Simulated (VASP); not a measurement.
# Ge2Sb (F-43m) in VASP: single point with PBE

Aim: the single point of Ge2Sb with PBE.

Program: VASP 6.6.1. These are calculated values, not measurements. Logs are shortened: lines on timing, memory, paths and dates and some standing lists are left out, and cuts for length are marked.

## (1) The cell of the first run

The structure is cubic, space group F-43m (No. 216). Conventional cell: a = 6.781 Å, b = 6.781 Å, c = 6.781 Å, α = 90.00°, β = 90.00°, γ = 90.00°. Within 3.9 Å of Ge (site symmetry -43m) lie 4 Ge at 2.94 Å and 4 Sb at 2.94 Å. Within 3.9 Å of Ge (site symmetry -43m) lie 4 Ge at 2.94 Å and 6 Sb at 3.39 Å. Within 3.9 Å of Sb (site symmetry -43m) lie 10 Ge at 2.94 to 3.39 Å.

The cell was generated, and may not be a known phase.

## (2) Single point, PBE

Contents of INCAR:

```
SYSTEM = Ge2Sb
PREC = Accurate ; ENCUT = 500
EDIFF = 1E-6 ; ISMEAR = 0
SIGMA = 0.1 ; LREAL = .FALSE.
LASPH = .TRUE. ; NELM = 120
ALGO = Normal ; ISIF = 2
LWAVE = .FALSE. ; LCHARG = .FALSE.
GGA = PE ; NBANDS = 24
GGA_COMPAT = .FALSE.
```

Contents of KPOINTS:

```
Automatic mesh
0
G
  4 4 4
  0 0 0
```

Contents of POSCAR:

```
Ge2Sb
1.0
    0.0000000000      3.3905155081      3.3905155081
    3.3905155081      0.0000000000      3.3905155081
    3.3905155081      3.3905155081      0.0000000000
Ge Sb
2 1
Direct
    0.2500000000      0.2500000000      0.2500000000
    0.5000000000      0.5000000000      0.5000000000
    0.0000000000      0.0000000000      0.0000000000
```

Potentials or basis: VASP PAW PBE potentials, release 64 (Ge_d, Sb).

The run is started by

```bash
> cat potpaw_PBE.64/Ge_d/POTCAR potpaw_PBE.64/Sb/POTCAR > POTCAR
> mpirun -np 1 vasp_std > vasp.out
```

OUTCAR:

```text
SYSTEM = Ge2Sb
   PREC = Accurate
   ENCUT = 500
   EDIFF = 1E-6
   ISMEAR = 0
   LREAL = .FALSE.
   LASPH = .TRUE.
   NELM = 120
   ISIF = 2
   GGA = PE

 ion  position               nearest neighbor table
   1  0.250  0.250  0.250-   3 2.94   3 2.94   3 2.94   3 2.94
   2  0.500  0.500  0.500-
   3  0.000  0.000  0.000-   1 2.94   1 2.94   1 2.94   1 2.94

  LATTYP: Found a face centered cubic cell.
 ALAT       =     6.7810310162

  Lattice vectors:

 A1 = (   0.0000000000,   3.3905155081,   3.3905155081)
 A2 = (   3.3905155081,   0.0000000000,   3.3905155081)
 A3 = (   3.3905155081,   3.3905155081,   0.0000000000)

Analysis of symmetry for initial positions (statically):
=====================================================================
 Subroutine PRICEL returns:
 Original cell was already a primitive cell.

 Routine SETGRP: Setting up the symmetry group for a
 face centered cubic supercell.

 Subroutine GETGRP returns: Found 24 space group operations
 (whereof 24 operations were pure point group operations)
 out of a pool of 48 trial point group operations.

The static configuration has the point symmetry T_d .

Analysis of symmetry for dynamics (positions and initial velocities):
=====================================================================
 Subroutine PRICEL returns:
 Original cell was already a primitive cell.

 Routine SETGRP: Setting up the symmetry group for a
 face centered cubic supercell.

 Subroutine GETGRP returns: Found 24 space group operations
 (whereof 24 operations were pure point group operations)
 out of a pool of 48 trial point group operations.

The dynamic configuration has the point symmetry T_d .

 Subroutine INISYM returns: Found 24 space group operations
 (whereof 24 operations are pure point group operations),
 and found     1 'primitive' translations

----------------------------------------------------------------------------------------

                                     Primitive cell

  volume of cell :      77.9520

  direct lattice vectors                    reciprocal lattice vectors
     0.000000000  3.390515508  3.390515508    -0.147470200  0.147470200  0.147470200
     3.390515508  0.000000000  3.390515508     0.147470200 -0.147470200  0.147470200
     3.390515508  3.390515508  0.000000000     0.147470200  0.147470200 -0.147470200

  length of vectors
     4.794913015  4.794913015  4.794913015     0.255425879  0.255425879  0.255425879

  position of ions in fractional coordinates (direct lattice)
     0.250000000  0.250000000  0.250000000
     0.500000000  0.500000000  0.500000000
     0.000000000  0.000000000  0.000000000

  ion indices of the primitive-cell ions
   primitive index   ion index
                 1           1
                 2           2
                 3           3

----------------------------------------------------------------------------------------

 KPOINTS: Automatic mesh

Automatic generation of k-mesh.
 Grid dimensions read from file:
 generate k-points for:    4    4    4

 Generating k-lattice:

  Cartesian coordinates                     Fractional coordinates (reciprocal lattice)
    -0.036867550  0.036867550  0.036867550     0.250000000  0.000000000  0.000000000
     0.036867550 -0.036867550  0.036867550     0.000000000  0.250000000  0.000000000
     0.036867550  0.036867550 -0.036867550     0.000000000  0.000000000  0.250000000

  Length of vectors
     0.063856470  0.063856470  0.063856470

  Shift w.r.t. Gamma in fractional coordinates (k-lattice)
     0.000000000  0.000000000  0.000000000

 Subroutine IBZKPT returns following result:
 ===========================================

 Found      8 irreducible k-points:

 Following reciprocal coordinates:
            Coordinates               Weight
  0.000000  0.000000  0.000000      1.000000
  0.250000  0.000000  0.000000      8.000000
  0.500000  0.000000  0.000000      4.000000
  0.250000  0.250000  0.000000      6.000000
  0.500000  0.250000  0.000000     24.000000
 -0.250000  0.250000  0.000000     12.000000
  0.500000  0.500000  0.000000      3.000000
 -0.250000  0.500000  0.250000      6.000000
   k-points           NKPTS =      8   k-points in BZ     NKDIM =      8   number of bands    NBANDS=     24
   number of dos      NEDOS =    301   number of ions     NIONS =      3
   total plane-waves  NPLWV =  46656
   dimension x,y,z NGX =    36 NGY =   36 NGZ =   36
   dimension x,y,z NGXF=    72 NGYF=   72 NGZF=   72
   ions per type =               2   1
   NGX,Y,Z   is equivalent  to a cutoff of  12.48, 12.48, 12.48 a.u.
   NGXF,Y,Z  is equivalent  to a cutoff of  24.96, 24.96, 24.96 a.u.
 SYSTEM =  Ge2Sb
   PREC   = accura    normal or accurate (medium, high low for compatibility)
   ISTART =      0    job   : 0-new  1-cont  2-samecut
   ICHARG =      2    charge: 1-file 2-atom 10-const
   ISPIN  =      1    spin polarized calculation?
   LNONCOLLINEAR =      F non collinear calculations
   LSORBIT =      F    spin-orbit coupling
   LASPH  =      T    aspherical Exc in radial PAW
   ENCUT  =  500.0 eV  36.75 Ry    6.06 a.u.   8.74  8.74  8.74*2*pi/ulx,y,z
   NELM   =    120;   NELMIN=  2; NELMDL= -5     # of ELM steps
   EDIFF  = 0.1E-05   stopping-criterion for ELM
   LREAL  =      F    real-space projection
   EDIFFG = 0.1E-04   stopping-criterion for IOM
   NSW    =      0    number of steps for IOM
   IBRION =     -1    ionic relax: 0-MD 1-quasi-New 2-CG
   NFREE  =      0    steps in history (QN), initial steepest desc. (CG)
   ISIF   =      2    stress and relaxation
   ISYM   =      2    0-nonsym 1-usesym 2-fastsym
   POTIM  = 0.5000    time-step for ionic-motion
   TEBEG  =    0.0;   TEEND  =   0.0 temperature during run
   PSTRESS=    0.0 pullay stress
   NELECT =      33.0000    total number of electrons
   NUPDOWN=      -1.0000    fix difference up-down
   EMIN   =  10.00;   EMAX   =-10.00  energy-range for DOS
   EFERMI =   0.00;   METHOD = LEGACY
   ISMEAR =     0;   SIGMA  =   0.10  broadening in eV -4-tet -1-fermi 0-gaus
   EFERMI_NEDOS =   21; number of points for ismear=-14 and -15
   IALGO  =     38    algorithm
   IMIX   =      4    mixing-type and parameters
     AMIX     =   0.40;   BMIX     =  1.00
     AMIX_MAG =   1.60;   BMIX_MAG =  1.00
  volume/ion in A,a.u.               =      25.98       175.35
  Fermi-wavevector in a.u.,A,eV,Ry     =   1.229241  2.322929 20.558862  1.511034
  Thomas-Fermi vector in A             =   2.364136
   LORBIT       =      0    0 simple, 1 ext, 2 COOP (PROOUT), +10 PAW based schemes
   GGA     = PE    functional components
   LHFCALC =     F    Hartree Fock is set to
   AEXX    =    0.0000 exact exchange contribution
   IVDW    =     0    specifies the selected vdW correction
   LEPSILON=     F    determine dielectric tensor
   LRPA    =     F    only Hartree local field effects (RPA)
 non-spin polarized calculation
 Gauss-broadening in eV      SIGMA  =   0.10
  energy-cutoff  :      500.00
  volume of cell :       77.95
 maximum number of plane-waves:      2006
 NGX is ok and might be reduce to    36

 number of electron      33.0000025 magnetization

 Free energy of the ion-electron system (eV)
  ---------------------------------------------------
  ext. energy  EPLUGINS =         0.00000000
  ---------------------------------------------------
  free energy    TOTEN  =       -12.07187520 eV

  energy without entropy =      -12.05877119  energy(sigma->0) =      -12.06532319

 E-fermi :   5.4687     XC(G=0):  -9.7733

 val. band max:        4.9894956826   @ k =   0.5000   0.2500   0.0000
 cond. band min:       5.4926805790   @ k =  -0.2500   0.5000   0.2500
 fundamental gap:      0.5031848964
 Fermi energy:         5.4687188086

 k-point     1 :       0.0000    0.0000    0.0000
  band No.  band energies     occupation
      1     -19.2110      2.00000
      2     -19.2110      2.00000
      3     -19.2110      2.00000
      4     -19.2058      2.00000
      5     -19.2058      2.00000
      6     -19.0789      2.00000
[... 16 lines left out ...]
     23      10.8923      0.00000
     24      10.8923      0.00000

 k-point     2 :       0.2500    0.0000    0.0000
  band No.  band energies     occupation
      1     -19.2126      2.00000
      2     -19.2126      2.00000
      3     -19.2101      2.00000
      4     -19.2043      2.00000
      5     -19.2043      2.00000
      6     -19.0801      2.00000
[... 16 lines left out ...]
     23      13.2164      0.00000
     24      13.2164      0.00000

 k-point     3 :       0.5000    0.0000    0.0000
  band No.  band energies     occupation
      1     -19.2134      2.00000
      2     -19.2134      2.00000
      3     -19.2092      2.00000
      4     -19.2036      2.00000
      5     -19.2036      2.00000
      6     -19.0812      2.00000
[... 16 lines left out ...]
     23      12.7099      0.00000
     24      12.7099      0.00000

 k-point     4 :       0.2500    0.2500    0.0000
  band No.  band energies     occupation
      1     -19.2128      2.00000
      2     -19.2128      2.00000
      3     -19.2108      2.00000
      4     -19.2036      2.00000
      5     -19.2035      2.00000
      6     -19.0827      2.00000
[... 16 lines left out ...]
     23      11.6026      0.00000
     24      13.1209      0.00000

 k-point     5 :       0.5000    0.2500    0.0000
  band No.  band energies     occupation
      1     -19.2158      2.00000
      2     -19.2141      2.00000
      3     -19.2073      2.00000
      4     -19.2030      2.00000
      5     -19.2024      2.00000
      6     -19.0836      2.00000
[... 16 lines left out ...]
     23      12.7888      0.00000
     24      13.3396      0.00000

 k-point     6 :      -0.2500    0.2500    0.0000
  band No.  band energies     occupation
      1     -19.2153      2.00000
      2     -19.2142      2.00000
      3     -19.2072      2.00000
      4     -19.2035      2.00000
      5     -19.2027      2.00000
      6     -19.0824      2.00000
[... 16 lines left out ...]
     23      11.5354      0.00000
     24      13.7765      0.00000

 k-point     7 :       0.5000    0.5000    0.0000
  band No.  band energies     occupation
      1     -19.2145      2.00000
      2     -19.2145      2.00000
      3     -19.2070      2.00000
      4     -19.2049      2.00000
      5     -19.2014      2.00000
      6     -19.0844      2.00000
[... 16 lines left out ...]
     23      11.9772      0.00000
     24      13.2603      0.00000

 k-point     8 :      -0.2500    0.5000    0.2500
  band No.  band energies     occupation
      1     -19.2162      2.00000
      2     -19.2160      2.00000
      3     -19.2052      2.00000
      4     -19.2025      2.00000
      5     -19.2022      2.00000
      6     -19.0844      2.00000
[... 16 lines left out ...]
     23      13.7103      0.00000
     24      13.8293      0.00000

------------------------ aborting loop because EDIFF is reached ----------------------------------------

  FORCE on cell =-STRESS in cart. coord.  units (eV):
  Direction    XX          YY          ZZ          XY          YZ          ZX
  --------------------------------------------------------------------------------------
  -------------------------------------------------------------------------------------
  Total       -0.1679738     -0.1679738     -0.1679738     -0.0000000      0.0000000     -0.0000000
  in kB       -3.4524309     -3.4524309     -3.4524309     -0.0000000      0.0000000     -0.0000000
  external PRESSURE =      -3.4524309 kB  Pullay stress =       0.0000000 kB

 VOLUME and BASIS-vectors are now :
 -----------------------------------------------------------------------------
  energy-cutoff  :      500.00
  volume of cell :       77.95
      direct lattice vectors                 reciprocal lattice vectors
     0.000000000  3.390515508  3.390515508    -0.147470200  0.147470200  0.147470200
     3.390515508  0.000000000  3.390515508     0.147470200 -0.147470200  0.147470200
     3.390515508  3.390515508  0.000000000     0.147470200  0.147470200 -0.147470200

 POSITION                                       TOTAL-FORCE (eV/Angst)
 -----------------------------------------------------------------------------------
      1.69526      1.69526      1.69526        -0.000000      0.000000     -0.000000
      3.39052      3.39052      3.39052         0.000000      0.000000      0.000000
      0.00000      0.00000      0.00000         0.000000     -0.000000      0.000000
 -----------------------------------------------------------------------------------
    total drift:                                0.000000      0.000000      0.000000

  FREE ENERGIE OF THE ION-ELECTRON SYSTEM (eV)
  ---------------------------------------------------
  free  energy   TOTEN  =       -12.0718751968 eV

  energy  without entropy=      -12.0587711853  energy(sigma->0) =      -12.06532319
```

Wall time 20 s (1 thread of Intel Xeon 8481C, shared host); peak memory 0.2 GiB.

Results:

```yaml
Free_energy: -12.0719 eV
Pressure: -0.3 GPa
Band_gap_on_the_k_mesh: zero (an odd number of electrons rules out a gap without spin polarisation)
```

Levels at points of the mesh, in eV from the Fermi level:
| k point | band 12 | band 13 | band 14 | band 15 | band 16 | band 17 | band 18 | band 19 | band 20 | band 21 |
| --- | --- | --- | --- | --- | --- | --- | --- | --- | --- | --- |
| (0.00, 0.00, 0.00) | -5.91 | -3.96 | -1.70 | -1.70 | -1.70 | -0.96 | -0.96 | -0.96 | 3.06 | 3.06 |
| (0.50, 0.00, 0.00) | -9.18 | -5.77 | -2.65 | -2.65 | -0.90 | -0.68 | -0.68 | 2.86 | 4.43 | 4.43 |
| (0.50, 0.50, 0.00) | -8.86 | -7.44 | -4.21 | -4.21 | -1.56 | 3.14 | 3.14 | 3.31 | 4.51 | 5.02 |

Caveat: the k points lie up to 0.40 Å⁻¹ apart, too coarse for converged energies and pressures of a metal; spin-orbit coupling is left out, which moves the levels of the heavy elements; an odd number of electrons without spin polarisation forces a metal; a magnetic or distorted state may lie lower.

The gap in the log of VASP goes by the Fermi energy; the results here count the filled bands.